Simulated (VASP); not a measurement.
# BaH4 (R-3m) in VASP: further runs

The runs below take BaH4 through single point, with PBE.

Program: VASP 6.6.1. These are calculated values, not measurements. Logs are shortened: lines on timing, memory, paths and dates and some standing lists are left out, and cuts for length are marked.

## Step 1: The cell of the first run

It takes space group R-3m (No. 166, trigonal). The conventional cell has a = 4.627 Å, b = 4.627 Å, c = 10.715 Å, α = 90.00°, β = 90.00°, γ = 120.00°. Ba (site symmetry -3m) has 20 H at 2.77 to 3.44 Å within 3.7 Å. H (site symmetry 3m) has 14 H at 2.20 to 3.32 Å and 4 Ba at 2.77 to 2.79 Å within 3.4 Å. H (site symmetry 3m) has 1 H at 0.77 Å within 1.1 Å.

## Step 2: Single point, PBE

Contents of INCAR:

```
  PREC = Accurate
  ENCUT = 500
  EDIFF = 1E-6
  ISMEAR = 0
  SIGMA = 0.02
  LREAL = False
  LASPH = True
  NELM = 120
  ALGO = Normal
  ISIF = 2
  LWAVE = False
  LCHARG = False
  GGA = PE
  NBANDS = 15
  GGA_COMPAT = False
```

Contents of KPOINTS:

```
Automatic mesh
0
Gamma
  6 6 6
  0.5 0.5 0.5
```

Contents of POSCAR:

```
BaH4
1.0
    2.3133623898      1.3356203985      3.5716966821
   -2.3133623898      1.3356203985      3.5716966821
    0.0000000000     -2.6712407970      3.5716966821
Ba H
1 4
Direct
    0.0000000000      0.0000000000      0.0000000000
    0.7411658501      0.7411658501      0.7411658501
    0.2588341499      0.2588341499      0.2588341499
    0.4640905919      0.4640905919      0.4640905919
    0.5359094081      0.5359094081      0.5359094081
```

Potentials or basis: VASP PAW PBE potentials, release 64 (Ba_sv, H).

Launch:

```
> cat potpaw_PBE.64/Ba_sv/POTCAR potpaw_PBE.64/H/POTCAR > POTCAR
> mpirun -np 1 vasp_std > vasp.out
```

OUTCAR:

```text
PREC = Accurate
   ENCUT = 500
   EDIFF = 1E-6
   ISMEAR = 0
   LREAL = False
   LASPH = True
   NELM = 120
   ISIF = 2
   GGA = PE

 ion  position               nearest neighbor table
   1  0.000  0.000  0.000-   2 2.77   3 2.77   2 2.79   2 2.79   3 2.79   3 2.79   2 2.79   3 2.79

   2  0.741  0.741  0.741-   1 2.77   1 2.79   1 2.79   1 2.79
   3  0.259  0.259  0.259-   1 2.77   1 2.79   1 2.79   1 2.79
   4  0.464  0.464  0.464-   5 0.77
   5  0.536  0.536  0.536-   4 0.77

  LATTYP: Found a trigonal (rhomboedric) cell.
 ALAT       =     4.4601058938
 COS(alpha) =     0.4619445970

  Lattice vectors:

 A1 = (   2.3133623898,   1.3356203985,   3.5716966821)
 A2 = (  -2.3133623898,   1.3356203985,   3.5716966821)
 A3 = (   0.0000000000,  -2.6712407970,   3.5716966821)

Analysis of symmetry for initial positions (statically):
=====================================================================
 Subroutine PRICEL returns:
 Original cell was already a primitive cell.

 Routine SETGRP: Setting up the symmetry group for a
 trigonal (rhombohedral) supercell.

 Subroutine GETGRP returns: Found 12 space group operations
 (whereof 12 operations were pure point group operations)
 out of a pool of 12 trial point group operations.

The static configuration has the point symmetry D_3d.

Analysis of symmetry for dynamics (positions and initial velocities):
=====================================================================
 Subroutine PRICEL returns:
 Original cell was already a primitive cell.

 Routine SETGRP: Setting up the symmetry group for a
 trigonal (rhombohedral) supercell.

 Subroutine GETGRP returns: Found 12 space group operations
 (whereof 12 operations were pure point group operations)
 out of a pool of 12 trial point group operations.

The dynamic configuration has the point symmetry D_3d.

 Subroutine INISYM returns: Found 12 space group operations
 (whereof 12 operations are pure point group operations),
 and found     1 'primitive' translations

----------------------------------------------------------------------------------------

                                     Primitive cell

  volume of cell :      66.2144

  direct lattice vectors                    reciprocal lattice vectors
     2.313362390  1.335620398  3.571696682     0.216135614  0.124785955  0.093326327
    -2.313362390  1.335620398  3.571696682    -0.216135614  0.124785955  0.093326327
     0.000000000 -2.671240797  3.571696682     0.000000000 -0.249571910  0.093326327

  length of vectors
     4.460105894  4.460105894  4.460105894     0.266450636  0.266450636  0.266450636

  position of ions in fractional coordinates (direct lattice)
     0.000000000  0.000000000  0.000000000
     0.741165850  0.741165850  0.741165850
     0.258834150  0.258834150  0.258834150
     0.464090592  0.464090592  0.464090592
     0.535909408  0.535909408  0.535909408

  ion indices of the primitive-cell ions
   primitive index   ion index
                 1           1
                 2           2
                 3           3
                 4           4
                 5           5

----------------------------------------------------------------------------------------

 KPOINTS: Automatic mesh

Automatic generation of k-mesh.
 Grid dimensions read from file:
 generate k-points for:    6    6    6

 Generating k-lattice:

  Cartesian coordinates                     Fractional coordinates (reciprocal lattice)
     0.036022602  0.020797659  0.015554388     0.166666667  0.000000000  0.000000000
    -0.036022602  0.020797659  0.015554388     0.000000000  0.166666667  0.000000000
     0.000000000 -0.041595318  0.015554388     0.000000000  0.000000000  0.166666667

  Length of vectors
     0.044408439  0.044408439  0.044408439

  Shift w.r.t. Gamma in fractional coordinates (k-lattice)
     0.500000000  0.500000000  0.500000000

 Subroutine IBZKPT returns following result:
 ===========================================

 Found     28 irreducible k-points:

 Following reciprocal coordinates:
            Coordinates               Weight
  0.083333  0.083333  0.083333      2.000000
  0.250000  0.083333  0.083333      6.000000
  0.416667  0.083333  0.083333      6.000000
 -0.416667  0.083333  0.083333      6.000000
 -0.250000  0.083333  0.083333      6.000000
 -0.083333  0.083333  0.083333      6.000000
[... 16 lines left out ...]
  0.416667  0.416667  0.250000      6.000000
 -0.416667  0.416667  0.250000     12.000000
 [... further k-points ...]
   k-points           NKPTS =     28   k-points in BZ     NKDIM =     28   number of bands    NBANDS=     15
   number of dos      NEDOS =    301   number of ions     NIONS =      5
   total plane-waves  NPLWV =  46656
   dimension x,y,z NGX =    36 NGY =   36 NGZ =   36
   dimension x,y,z NGXF=    72 NGYF=   72 NGZF=   72
   ions per type =               1   4
   NGX,Y,Z   is equivalent  to a cutoff of  13.42, 13.42, 13.42 a.u.
   NGXF,Y,Z  is equivalent  to a cutoff of  26.84, 26.84, 26.84 a.u.
 SYSTEM =  unknown system
   PREC   = accura    normal or accurate (medium, high low for compatibility)
   ISTART =      0    job   : 0-new  1-cont  2-samecut
   ICHARG =      2    charge: 1-file 2-atom 10-const
   ISPIN  =      1    spin polarized calculation?
   LNONCOLLINEAR =      F non collinear calculations
   LSORBIT =      F    spin-orbit coupling
   LASPH  =      T    aspherical Exc in radial PAW
   ENCUT  =  500.0 eV  36.75 Ry    6.06 a.u.   8.13  8.13  8.13*2*pi/ulx,y,z
   NELM   =    120;   NELMIN=  2; NELMDL= -5     # of ELM steps
   EDIFF  = 0.1E-05   stopping-criterion for ELM
   LREAL  =      F    real-space projection
   EDIFFG = 0.1E-04   stopping-criterion for IOM
   NSW    =      0    number of steps for IOM
   IBRION =     -1    ionic relax: 0-MD 1-quasi-New 2-CG
   NFREE  =      0    steps in history (QN), initial steepest desc. (CG)
   ISIF   =      2    stress and relaxation
   ISYM   =      2    0-nonsym 1-usesym 2-fastsym
   POTIM  = 0.5000    time-step for ionic-motion
   TEBEG  =    0.0;   TEEND  =   0.0 temperature during run
   PSTRESS=    0.0 pullay stress
   NELECT =      14.0000    total number of electrons
   NUPDOWN=      -1.0000    fix difference up-down
   EMIN   =  10.00;   EMAX   =-10.00  energy-range for DOS
   EFERMI =   0.00;   METHOD = LEGACY
   ISMEAR =     0;   SIGMA  =   0.02  broadening in eV -4-tet -1-fermi 0-gaus
   EFERMI_NEDOS =   21; number of points for ismear=-14 and -15
   IALGO  =     38    algorithm
   IMIX   =      4    mixing-type and parameters
     AMIX     =   0.40;   BMIX     =  1.00
     AMIX_MAG =   1.60;   BMIX_MAG =  1.00
  volume/ion in A,a.u.               =      13.24        89.37
  Fermi-wavevector in a.u.,A,eV,Ry     =   0.975289  1.843029 12.941707  0.951189
  Thomas-Fermi vector in A             =   2.105817
   LORBIT       =      0    0 simple, 1 ext, 2 COOP (PROOUT), +10 PAW based schemes
   GGA     = PE    functional components
   LHFCALC =     F    Hartree Fock is set to
   AEXX    =    0.0000 exact exchange contribution
   IVDW    =     0    specifies the selected vdW correction
   LEPSILON=     F    determine dielectric tensor
   LRPA    =     F    only Hartree local field effects (RPA)
 non-spin polarized calculation
 Gauss-broadening in eV      SIGMA  =   0.02
  energy-cutoff  :      500.00
  volume of cell :       66.21
 maximum number of plane-waves:      1694
 NGX is ok and might be reduce to    36

 number of electron      14.0000000 magnetization

 Free energy of the ion-electron system (eV)
  ---------------------------------------------------
  ext. energy  EPLUGINS =         0.00000000
  ---------------------------------------------------
  free energy    TOTEN  =       -16.78646151 eV

  energy without entropy =      -16.78646151  energy(sigma->0) =      -16.78646151

 E-fermi :   0.4500     XC(G=0):  -8.3157

 val. band max:        0.2610091439   @ k =   0.0833   0.0833   0.0833
 cond. band min:       3.1752306073   @ k =  -0.0833   0.4167   0.0833
 fundamental gap:      2.9142214634
 Fermi energy:         0.4499764206

 k-point     1 :       0.0833    0.0833    0.0833
  band No.  band energies     occupation
      1     -26.4647      2.00000
      2     -11.4996      2.00000
      3     -11.4803      2.00000
      4     -11.4803      2.00000
      5      -7.1014      2.00000
      6      -1.2846      2.00000
      7       0.2610      2.00000
      8       3.6239      0.00000
      9       3.6239      0.00000
     10       4.0800      0.00000
     11       5.2777      0.00000
     12       5.2777      0.00000
     13       6.5053      0.00000
     14       8.8289      0.00000
     15       8.8289      0.00000

 k-point     2 :       0.2500    0.0833    0.0833
  band No.  band energies     occupation
      1     -26.4527      2.00000
      2     -11.7040      2.00000
      3     -11.5009      2.00000
      4     -11.4854      2.00000
      5      -6.8404      2.00000
      6      -1.4073      2.00000
      7      -0.2808      2.00000
      8       3.7182      0.00000
      9       3.8624      0.00000
     10       4.5611      0.00000
     11       4.9021      0.00000
     12       5.6445      0.00000
     13       7.9293      0.00000
     14       9.2804      0.00000
     15      10.6039      0.00000
[... 365 lines left out ...]
      3     -11.5801      2.00000
      4     -11.5722      2.00000
      5      -6.5262      2.00000
      6      -1.8712      2.00000
      7      -0.6215      2.00000
      8       3.7550      0.00000
      9       3.9143      0.00000
     10       5.3376      0.00000
     11       6.5874      0.00000
     12       6.6438      0.00000
     13       7.8539      0.00000
     14       9.7426      0.00000
     15      10.3025      0.00000

 k-point    24 :      -0.4167    0.4167    0.2500
  band No.  band energies     occupation
      1     -26.4180      2.00000
      2     -11.9057      2.00000
      3     -11.7086      2.00000
      4     -11.5996      2.00000
      5      -6.5401      2.00000
      6      -1.5758      2.00000
      7      -0.8813      2.00000
      8       3.7886      0.00000
      9       4.7784      0.00000
     10       5.3956      0.00000
     11       6.5649      0.00000
     12       7.4872      0.00000
     13       8.0067      0.00000
     14       8.2475      0.00000
     15      10.2407      0.00000

 [... further k-points ...]

------------------------ aborting loop because EDIFF is reached ----------------------------------------

  FORCE on cell =-STRESS in cart. coord.  units (eV):
  Direction    XX          YY          ZZ          XY          YZ          ZX
  --------------------------------------------------------------------------------------
  -------------------------------------------------------------------------------------
  Total       -0.2091647     -0.2091647     -0.1997828     -0.0000000      0.0000000     -0.0000000
  in kB       -5.0611189     -5.0611189     -4.8341055     -0.0000000      0.0000000     -0.0000000
  external PRESSURE =      -4.9854478 kB  Pullay stress =       0.0000000 kB

 VOLUME and BASIS-vectors are now :
 -----------------------------------------------------------------------------
  energy-cutoff  :      500.00
  volume of cell :       66.21
      direct lattice vectors                 reciprocal lattice vectors
     2.313362390  1.335620398  3.571696682     0.216135614  0.124785955  0.093326327
    -2.313362390  1.335620398  3.571696682    -0.216135614  0.124785955  0.093326327
     0.000000000 -2.671240797  3.571696682     0.000000000 -0.249571910  0.093326327

 POSITION                                       TOTAL-FORCE (eV/Angst)
 -----------------------------------------------------------------------------------
      0.00000      0.00000      0.00000        -0.000000     -0.000000      0.000000
      0.00000      0.00000      7.94166         0.000000     -0.000000      0.002200
      0.00000      0.00000      2.77343         0.000000     -0.000000     -0.002200
      0.00000      0.00000      4.97277         0.000000     -0.000000      0.013717
      0.00000      0.00000      5.74232         0.000000      0.000000     -0.013717
 -----------------------------------------------------------------------------------
    total drift:                                0.000000     -0.000000      0.000000

  FREE ENERGIE OF THE ION-ELECTRON SYSTEM (eV)
  ---------------------------------------------------
  free  energy   TOTEN  =       -16.7864615084 eV

  energy  without entropy=      -16.7864615084  energy(sigma->0) =      -16.78646151
```

Wall time 32 s (1 thread of Intel Xeon (Emerald Rapids), shared host); peak memory 0.2 GiB.

What came out:

- Free energy: -16.7865 eV
- Pressure: -0.5 GPa
- Largest force: 0.014 eV/Å
- Band gap on the k mesh: 2.91 eV (least direct gap 3.36 eV)

Forces in eV/Å, atoms in the order of the input:
```
Ba   0.000  0.000  0.000
H    0.000  0.000  0.002
H    0.000  0.000 -0.002
H    0.000  0.000  0.014
H    0.000  0.000 -0.014
```

Levels at points of the mesh, in eV from the valence-band top:
```tsv
k point	band 4	band 5	band 6	band 7	band 8	band 9	band 10	band 11
(0.08, 0.08, 0.08)	-11.74	-7.36	-1.55	0.00	3.36	3.36	3.82	5.02
```

Caveat: spin-orbit coupling is left out, which moves the levels of the heavy elements; a shifted mesh leaves out Γ, where band edges can lie. A k mesh can miss the band edges.

## Step 3: Single point, PBE

This run uses another cell than the first one, of 12.86 Å³/atom.

Contents of INCAR:

```
PREC = Accurate
ENCUT = 500
EDIFF = 1E-6
ISMEAR = 0
SIGMA = 0.02
LREAL = F
LASPH = T
NELM = 120
ALGO = Normal
ISIF = 2
LWAVE = F
LCHARG = F
GGA = PE
NBANDS = 15
GGA_COMPAT = F
```

Contents of KPOINTS:

```
Automatic mesh
0
Gamma
  6 6 6
```

Contents of POSCAR:

```
BaH4
1.0
    2.2908181299      1.3226044640      3.5362540987
   -2.2908181299      1.3226044640      3.5362540987
    0.0000000000     -2.6452089279      3.5362540987
Ba H
1 4
Direct
    0.0000000000      0.0000000000      0.0000000000
    0.7408673521      0.7408673521      0.7408673521
    0.2591326479      0.2591326479      0.2591326479
    0.4636919780      0.4636919780      0.4636919780
    0.5363080220      0.5363080220      0.5363080220
```

Potentials or basis: VASP PAW PBE potentials, release 64 (Ba_sv, H).

Launch:

```
> cat potpaw_PBE.64/Ba_sv/POTCAR potpaw_PBE.64/H/POTCAR > POTCAR
> mpirun -np 1 vasp_std > vasp.out
```

It took 15 s on 1 thread of Intel Xeon 8481C, shared host; peak memory 0.19 GiB.

It converged, with:

| Property | Result |
| --- | --- |
| Free energy | -16.7852 eV |
| Pressure | 0.3 GPa |
| Largest force | 0.014 eV/Å |
| Band gap on the k mesh | 2.49 eV (least direct gap 2.90 eV) |

Forces on the atoms (eV/Å):
```
Ba   0.000  0.000  0.000
H    0.000  0.000 -0.001
H    0.000  0.000  0.001
H    0.000  0.000  0.014
H    0.000  0.000 -0.014
```

Levels at points of the mesh, in eV from the valence-band top:
| k point | band 3 | band 4 | band 5 | band 6 | band 7 | band 8 | band 9 | band 10 | band 11 | band 12 |
| --- | --- | --- | --- | --- | --- | --- | --- | --- | --- | --- |
| (0.00, 0.00, 0.00) | -11.81 | -11.78 | -7.66 | -1.63 | 0.00 | 3.15 | 3.15 | 3.58 | 5.12 | 5.12 |
| (0.50, 0.00, 0.00) | -11.85 | -11.85 | -6.78 | -2.55 | -0.41 | 2.49 | 2.90 | 5.98 | 6.02 | 6.82 |
| (0.50, 0.50, 0.00) | -11.99 | -11.95 | -7.24 | -1.98 | -1.08 | 4.31 | 5.11 | 5.95 | 6.25 | 6.58 |
| (0.50, 0.50, 0.50) | -11.89 | -11.89 | -6.77 | -2.96 | -0.42 | 2.76 | 2.76 | 6.03 | 6.41 | 6.41 |

Caveat: spin-orbit coupling is left out, which moves the levels of the heavy elements. A k mesh can miss the band edges.
